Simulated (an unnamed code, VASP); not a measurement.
## AlGa3Sb2 in VASP and in the unnamed code

Contents of INCAR:

```
SYSTEM = AlGa3Sb2
PREC     = Accurate       ! precision mode
ENCUT    = 600            ! plane-wave cutoff, eV
EDIFF    = 1E-6           ! SCF threshold, eV
ISMEAR   = 0              ! smearing method
SIGMA    = 0.1            ! smearing width, eV
LREAL    = .FALSE.        ! projectors in reciprocal space
LASPH    = .TRUE.         ! aspherical terms in the spheres
NELM     = 80             ! most SCF steps
ALGO     = Normal         ! electronic algorithm
ISIF     = 3              ! what is computed and relaxed
LWAVE    = .FALSE.        ! write WAVECAR
LCHARG   = .FALSE.        ! write CHGCAR
GGA      = PE             ! functional
IBRION   = 2              ! ionic algorithm
NSW      = 90             ! ionic steps
EDIFFG   = -0.04          ! ionic threshold
```

KPOINTS

```
Automatic mesh
0
G
  6 6 2
  0 0 0
```

File POSCAR:

```
AlGa3Sb2
1.0
    4.8238924900      0.0000000000      0.0000000000
   -2.4119462400      4.1776134400      0.0000000000
    0.0000000000      0.0000000000      8.0397122800
Al Ga Sb
1 3 2
Direct
    0.0000000000      0.0000000000      0.5000000000
    0.5000000000      0.0000000000      0.5000000000
    0.0000000000      0.5000000000      0.5000000000
    0.5000000000      0.5000000000      0.5000000000
    0.0000000000      0.0000000000      0.8324159000
    0.0000000000      0.0000000000      0.1675841000
```

Input for the unnamed code:

```yaml
crystal:
  lattice:
    - [4.82389249, 0.0, 0.0]
    - [-2.41194624, 4.17761344, 0.0]
    - [0.0, 0.0, 8.03971228]
  atoms:
    - { symbol: Al, position: [0.0, 0.0, 0.5] }
    - { symbol: Ga, position: [0.5, 0.0, 0.5] }
    - { symbol: Ga, position: [0.0, 0.5, 0.5] }
    - { symbol: Ga, position: [0.5, 0.5, 0.5] }
    - { symbol: Sb, position: [0.0, 0.0, 0.8324159] }
    - { symbol: Sb, position: [0.0, 0.0, 0.1675841] }
basis:
  ecutwfc: 420
kpoints:
  mp_grid: { grid: [6, 6, 2] }
hamiltonian:
  xc: pbe
scf:
  occupations: { method: gaussian, width: 0.1 }
  lower_state_search: "off"
output:
  forces: true
  stress: true
  eigenvalues: true
relax:
  adjacent_minimum: "off"
  f_tol: 0.04
  max_steps: 70
  cell: { stress_tol: 0.4 }
```

Alike in both runs: task relaxation of cell and atoms; functional PBE; k mesh 6 × 6 × 2; occupations gaussian, width 0.1 eV; no spin polarisation.

```csv
,VASP,unnamed code
version,VASP 6.6.1,unnamed code
potentials or method,"VASP PAW PBE potentials, release 64 (Al, Ga_d, Sb), cutoff 600 eV","scalar-relativistic, plane waves, PAW"
valence electrons in the cell,52,72
```

|  | VASP | unnamed code | unnamed code less VASP |
| --- | --- | --- | --- |
| gap on the k mesh at the Fermi level, each at its own relaxed structure (eV) | none | none | - |
| relaxed volume (Å³/atom) | 35.08 | 35.10 | +0.025 |
| relaxed length of the cell vector where the two differ most in proportion (Å) | 7.884 | 7.894 | +0.0102 |

A gap of «none» marks a metal or a gap that the smearing closes. VASP's potentials hold 52 valence electrons a cell and the unnamed code's 72, so a difference there can come from the potentials and not from the codes.

The k mesh is coarse, so the values compare programs but aren't converged. Spin-orbit coupling is off throughout. Noted on VASP's run: the volume moved by over 15 %.

Run times:

- unnamed code: 153 s of wall time on 1 thread of an Intel Xeon at 2.5 GHz (Skylake/Cascade Lake), started by `dft run input.yaml --threads 1 --pin off --max-ram 2560MiB --backend cpu --events-out ev --progress --plain --runs-dir out`.

Each time is that of a single run on a shared host, so it is rough. The unnamed code's time covers its whole relaxation, of 10 steps. The unnamed code was a development build.
